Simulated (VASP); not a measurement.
Crystal: As3P2.

```
P As
1.0
     3.15081    1.81912    5.73494
    -3.15081    1.81912    5.73494
     0.00000   -3.63824    5.73494
P As
4 6
Cartesian
  0.0000 0.0000 14.6616
  0.0000 0.0000 11.1456
  0.0000 0.0000 2.5432
  0.0000 0.0000 6.0592
  -1.2209 -1.8191 7.1687
  2.1859 -0.1478 7.1687
  -0.9649 1.9669 7.1687
  1.2209 1.8191 10.0361
  -2.1859 0.1478 10.0361
  0.9649 -1.9669 10.0361
```

| Property | Result |
| --- | --- |
| Program | VASP 6.6.1 |
| Task | relaxation of cell and atoms |
| Functional | PBE |
| Potentials or basis | VASP PAW PBE potentials, release 64 (P, As) |
| Cutoff | 600 eV |
| k mesh | 3 × 3 × 3 |
| Occupations | gaussian, width 0.1 eV |
| Spin | no spin polarisation |

At the start: pressure 1.3 GPa; volume 19.72 Å³/atom.

Q: How do energy, volume and symmetry change on relaxing?

A: Over 12 steps the energy falls by 17.3 meV/atom and the volume is 20.40 Å³/atom (+3.4 %); space group R-3c (No. 167, to 0.1 Å) before and after.

Step by step:
| step | energy change (eV) | largest force (eV/Å) | pressure (GPa) | volume (Å³) |
| --- | --- | --- | --- | --- |
| 1 | 0.0000 | 0.4360 | 1.29 | 197.23 |
| 2 | -0.0694 | 0.3310 | -0.37 | 201.77 |
| 3 | -0.0812 | 0.2637 | -2.12 | 207.94 |
| 4 | -0.0859 | 0.2842 | -1.59 | 205.82 |
| 5 | -0.1378 | 0.1797 | -0.87 | 204.46 |
| 6 | -0.1570 | 0.0754 | -0.07 | 203.17 |
| 7 | -0.1570 | 0.0704 | -0.02 | 203.10 |
| 8 | -0.1627 | 0.0550 | 0.10 | 202.93 |
| 9 | -0.1702 | 0.0246 | 0.43 | 202.47 |
| 10 | -0.1704 | 0.0215 | 0.50 | 202.37 |
| 11 | -0.1731 | 0.0403 | -0.04 | 204.16 |
| 12 | -0.1731 | 0.0387 | 0.01 | 203.99 |

Final structure:
```cif
data_structure
_symmetry_space_group_name_H-M 'P 1'
_symmetry_Int_Tables_number 1
_cell_length_a 6.8254
_cell_length_b 6.8254
_cell_length_c 6.8254
_cell_angle_alpha 55.998
_cell_angle_beta 55.998
_cell_angle_gamma 55.998
_cell_volume 203.99
loop_
_atom_site_label
_atom_site_type_symbol
_atom_site_fract_x
_atom_site_fract_y
_atom_site_fract_z
_atom_site_occupancy
P1 P 0.84624 0.84624 0.84624 1
P2 P 0.65376 0.65376 0.65376 1
P3 P 0.15376 0.15376 0.15376 1
P4 P 0.34624 0.34624 0.34624 1
As1 As 0.04541 0.45459 0.75000 1
As2 As 0.75000 0.04541 0.45459 1
As3 As 0.45459 0.75000 0.04541 1
As4 As 0.95459 0.54541 0.25000 1
As5 As 0.25000 0.95459 0.54541 1
As6 As 0.54541 0.25000 0.95459 1
```

Caveat: the k points lie up to 0.40 Å⁻¹ apart in the final cell.

Time and hardware: the PBE cell relaxation behind this (10 atoms in its input) needed 6.7 min of wall time on one MPI rank of virtual AMD Turin. Launch command: `mpirun -np 1 vasp_std > vasp.out`. The host was shared with other jobs.
